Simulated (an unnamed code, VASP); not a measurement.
# One calculation of CdS, two programs

```
CELL_PARAMETERS angstrom
4.26117 0.00000 0.00000
-2.13058 3.69028 0.00000
0.00000 0.00000 5.80417
ATOMIC_POSITIONS crystal
Cd 0.00000 0.00000 0.44269
S 0.66667 0.33333 0.43431
```

Alike in both runs: task relaxation of cell and atoms; functional PBEsol-based screened hybrid with a share of 0.25 of exact exchange and HFSCREEN = 0.207; k mesh 4 × 4 × 3; occupations fermi-dirac, width 0.05 eV; no spin polarisation.

|  | VASP | unnamed code |
| --- | --- | --- |
| version | VASP 6.6.1 | unnamed code |
| potentials or method | VASP PAW PBE potentials, release 64 (Cd, S) | unnamed-code PAW |
| plane-wave cutoff (eV) | 600 | 420 |
| valence electrons in the cell | 18 | 26 |

The unnamed code gave:

```
gap on the k mesh at the Fermi level, each at its own relaxed structure (eV)  : 2.55
relaxed volume (Å³/atom)                                                      : 44.21
relaxed length of the cell vector where the two differ most in proportion (Å) : 5.830
```

Q: What did VASP give for the same quantities?

A: gap on the k mesh at the Fermi level, each at its own relaxed structure (eV): 2.54; relaxed volume (Å³/atom): 44.18; relaxed length of the cell vector where the two differ most in proportion (Å): 5.804.

VASP's potentials were made for PBE, not for PBEsol-based screened hybrid. VASP's potentials hold 18 valence electrons a cell and the unnamed code's 26, so a difference there can come from the potentials and not from the codes.

The k mesh is coarse, so the values compare programs but aren't converged. Noted on the unnamed code's run: odd divisions of the mesh miss points on the zone boundary, where band edges often lie, so the gap on the mesh can be too wide; the plane-wave basis is chosen anew once the cell has moved, so the energies of steps on either side of that aren't comparable.

Run times:

|  | VASP | unnamed code |
| --- | --- | --- |
| wall time | not given | 41 s |
| run on | 1 core | 2 threads |
| processor | Intel Xeon 8259CL | AMD EPYC 7R13 (Zen 3) |
| GPUs | none | 1 NVIDIA H100 GPU |
| launch command | `mpirun -np 1 vasp_std > vasp.out` | not recorded |

Each run was timed once on a host shared with other jobs, which can slow it. The unnamed code's time covers its whole relaxation, of 6 steps. The unnamed code was a development build. These times show the scale of the cost.
